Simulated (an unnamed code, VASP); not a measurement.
Si: VASP beside the unnamed code

```
CELL_PARAMETERS angstrom
0.00000 2.71055 2.71055
2.71055 0.00000 2.71055
2.71055 2.71055 0.00000
ATOMIC_POSITIONS crystal
Si 0.00000 0.00000 0.00000
Si 0.25000 0.25000 0.25000
```

Alike in both runs: task single point; functional PBE; dispersion D3(BJ); k mesh 12 × 12 × 12; occupations gaussian, width 0.02 eV; no spin polarisation.

|  | VASP | unnamed code |
| --- | --- | --- |
| version | VASP 6.6.1 | unnamed code |
| potentials or method | VASP PAW PBE potentials, release 64 (Si) | scalar-relativistic, plane waves, PAW |
| plane-wave cutoff (eV) | 500 | 420 |
| valence electrons in the cell | 8 | 8 |

```tsv
	VASP	unnamed code	unnamed code less VASP
gap on the k mesh at the Fermi level (eV)	0.56	0.56	-0.001
least direct gap on the mesh (eV)	2.57	2.56	-0.005
pressure (GPa)	-0.1	0.0	+0.06
```

Time and hardware:

- unnamed code: 2.2 s of wall time on 2 threads of an AMD EPYC 7R43 (Zen 3), started by `dft run input.yaml --threads 2 --pin off --max-ram 5120MiB --backend cpu --events-out ev --progress --plain --runs-dir out`.

Each run was timed once on a host shared with other jobs, which can slow it. A time includes anything else that the run computed. The unnamed code was a development build. These times show the scale of the cost.
